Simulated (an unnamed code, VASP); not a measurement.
One calculation of Pd, two programs

INCAR

```
SYSTEM = Pd
PREC = Accurate
ENCUT = 520
EDIFF = 1E-6
ISMEAR = -1
SIGMA = 0.1
LREAL = .False.
LASPH = .True.
NELM = 100
ALGO = Normal
ISIF = 2
LWAVE = .False.
LCHARG = .False.
NBANDS = 11
```

Contents of KPOINTS:

```
Automatic mesh
0
Gamma
  23 23 23
  0 0 0
```

The input POSCAR:

```
Pd
1.0
    0.0000000000      1.8684803829      1.8684803829
    1.8684803829      0.0000000000      1.8684803829
    1.8684803829      1.8684803829      0.0000000000
Pd
1
Direct
    0.0000000000      0.0000000000      0.0000000000
```

Input for the unnamed code:

```yaml
crystal:
  lattice:
    - [0.0, 1.8684803829, 1.8684803829]
    - [1.8684803829, 0.0, 1.8684803829]
    - [1.8684803829, 1.8684803829, 0.0]
  atoms:
    - { symbol: Pd, position: [0.0, 0.0, 0.0] }
hamiltonian:
  xc: lda
  pseudopotentials:
    kind: paw
    paw:
      Pd: "pseudopotentials/Pd.paw"
basis:
  ecutwfc: 420
  fft_grid_basis: typed
kpoints:
  mp_grid: { grid: [23, 23, 23], shift: [0, 0, 0] }
magnetization:
  spin_polarized: false
scf:
  occupations: { method: fermi_dirac, width: 0.1 }
output:
  stress: true
```

Alike in both runs: task single point; functional LDA; k mesh 23 × 23 × 23; occupations fermi-dirac, width 0.1 eV; no spin polarisation.

|  | VASP | unnamed code |
| --- | --- | --- |
| version | VASP 6.6.1 | unnamed code |
| potentials or method | VASP PAW LDA potentials, release 64 (Pd), cutoff 520 eV | plane waves (420 eV) with PAW, scalar-relativistic |
| valence electrons in the cell | 10 | 18 |

The unnamed code gave:

- pressure (GPa): 23.2

**Question.** Which values does VASP return?

**Answer.** Pressure (GPa): 23.6.

LDA's correlation is that of Perdew and Zunger in VASP and of Perdew and Wang (1992) in the unnamed code. VASP's potentials hold 10 valence electrons a cell and the unnamed code's 18, so a difference there can come from the potentials and not from the codes.
